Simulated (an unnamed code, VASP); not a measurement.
Hf in VASP and in the unnamed code

INCAR

```
PREC = Accurate
ENCUT = 600
EDIFF = 1E-6
ISMEAR = -1
SIGMA = 0.05
LREAL = False
LASPH = True
NELM = 100
ALGO = Fast
ISIF = 3
LWAVE = False
LCHARG = False
GGA = RP
IVDW = 12
IBRION = 2
NSW = 60
EDIFFG = -0.01
```

KPOINTS

```
Automatic mesh
0
Gamma
  10 10 10
```

POSCAR

```
Hf
1.0
    0.0000000000      2.2200000000      2.2200000000
    2.2200000000      0.0000000000      2.2200000000
    2.2200000000      2.2200000000      0.0000000000
Hf
1
Direct
    0.0000000000      0.0000000000      0.0000000000
```

The input input.yaml:

```yaml
crystal:
  lattice:
    - [0.0, 2.22, 2.22]
    - [2.22, 0.0, 2.22]
    - [2.22, 2.22, 0.0]
  atoms:
    - { symbol: Hf, position: [0.0, 0.0, 0.0] }
hamiltonian:
  xc: rpbe
  pseudopotentials: { kind: paw }
  dispersion: d3bj
kpoints:
  mp_grid: { grid: [10, 10, 10] }
scf:
  occupations: { method: fermi_dirac, width: 0.05 }
output:
  forces: true
  stress: true
  eigenvalues: true
relax:
  f_tol: 0.01
  max_steps: 40
  cell: { stress_tol: 0.05 }
```

Alike in both runs: task relaxation of cell and atoms; functional RPBE; dispersion D3(BJ); k mesh 10 × 10 × 10; occupations fermi-dirac, width 0.05 eV; no spin polarisation.

|  | VASP | unnamed code |
| --- | --- | --- |
| version | VASP 6.6.1 | unnamed code |
| potentials or method | VASP PAW PBE potentials, release 64 (Hf_pv) | unnamed-code PAW |
| plane-wave cutoff (eV) | 600 | 420 |
| valence electrons in the cell | 10 | 26 |

The unnamed code gave:

* gap on the k mesh at the Fermi level, each at its own relaxed structure (eV): none
* relaxed volume (Å³/atom): 17.99
* relaxed cell length with the largest relative difference (Å): 2.941

Q: What did VASP give for the same quantities?

A: gap on the k mesh at the Fermi level, each at its own relaxed structure (eV): none; relaxed volume (Å³/atom): 17.91; relaxed cell length with the largest relative difference (Å): 2.937.

VASP's potentials were made for PBE, not for RPBE. A gap of «none» marks a metal or a gap that the smearing closes. VASP's potentials hold 10 valence electrons a cell and the unnamed code's 26, so a difference there can come from the potentials and not from the codes.

Neither program's run includes spin-orbit coupling. Noted on VASP's run: the volume moved by over 15 %. Noted on the unnamed code's run: the volume moved by over 15 %; the plane-wave basis is chosen anew once the cell has moved, so the energies of steps on either side of that aren't comparable.

Cost of the runs:

|  | VASP | unnamed code |
| --- | --- | --- |
| wall time | not given | 5.1 s |
| run on | 1 core | 2 threads |
| processor | AMD EPYC 7R43 (Zen 3) | Arm Neoverse V1 |
| launch command | `mpirun -np 1 vasp_std > vasp.out` | `dft run input.yaml --threads 2 --pin off --max-ram 5632MiB --backend cpu --events-out ev --progress --plain --runs-dir out` |

Each time is that of a single run on a host shared with other jobs, which can slow it. The unnamed code's time covers its whole relaxation, of 7 steps. The unnamed code was a development build. These times show the scale of the cost.
